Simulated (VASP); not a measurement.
A run of VASP 6.6.1 is set up as follows.

Contents of INCAR:

```
SYSTEM = HfS2
PREC     = Accurate       ! precision mode
ENCUT    = 400            ! plane-wave cutoff, eV
EDIFF    = 1E-6           ! SCF threshold, eV
ISMEAR   = 0              ! smearing method
SIGMA    = 0.04           ! smearing width, eV
LREAL    = .False.        ! projectors in reciprocal space
LASPH    = .True.         ! aspherical terms in the spheres
NELM     = 120            ! most SCF steps
ALGO     = Normal         ! electronic algorithm
ISIF     = 2              ! what is computed and relaxed
LWAVE    = .False.        ! write WAVECAR
LCHARG   = .False.        ! write CHGCAR
LDIPOL   = .True.       
IDIPOL   = 3            
DIPOL    = 0.5 0.5 0.661
GGA      = PE             ! functional
IVDW     = 12             ! dispersion correction
NBANDS   = 18             ! bands
GGA_COMPAT= .False.      
NELMDL   = -8
```

The input KPOINTS:

```
regular mesh
0
Gamma
  12 12 1
  0 0 0
```

The input POSCAR:

```
HfS2
1.0
    3.6178544370      0.0000000000      0.0000000000
   -1.8089272185      3.1331538496      0.0000000000
    0.0000000000      0.0000000000     25.5061925756
S Hf
2 1
Direct
    0.3333333333      0.6666666667      0.6031496939
    1.0000000000      0.0000000000      0.7180476436
    0.6666666667      0.3333333333      0.6617449395
```

Potentials or basis: VASP PAW PBE potentials, release 64 (S, Hf_pv).

Launch:

```sh
$ cat potpaw_PBE.64/S/POTCAR potpaw_PBE.64/Hf_pv/POTCAR > POTCAR
$ mpirun -np 1 vasp_std > vasp.out
```

Estimate the dispersion energy per atom.

-0.228 eV.

Estimate the largest force.

0.518 eV/Å.

What does it give for the band gap on the k mesh?

1.19 eV (least direct gap 2.06 eV).

Forces in eV/Å, atoms in the order of the input:
```
S    0.000  0.000  0.438
S    0.000  0.000  0.081
Hf   0.000  0.000 -0.518
```

Caveat: spin-orbit coupling is left out, which moves the levels of the heavy elements.

The PBE+D3(BJ) single point behind this (3 atoms in its input) took 62 s of wall time on one MPI rank of Intel Xeon 8481C. The host was shared with other jobs.
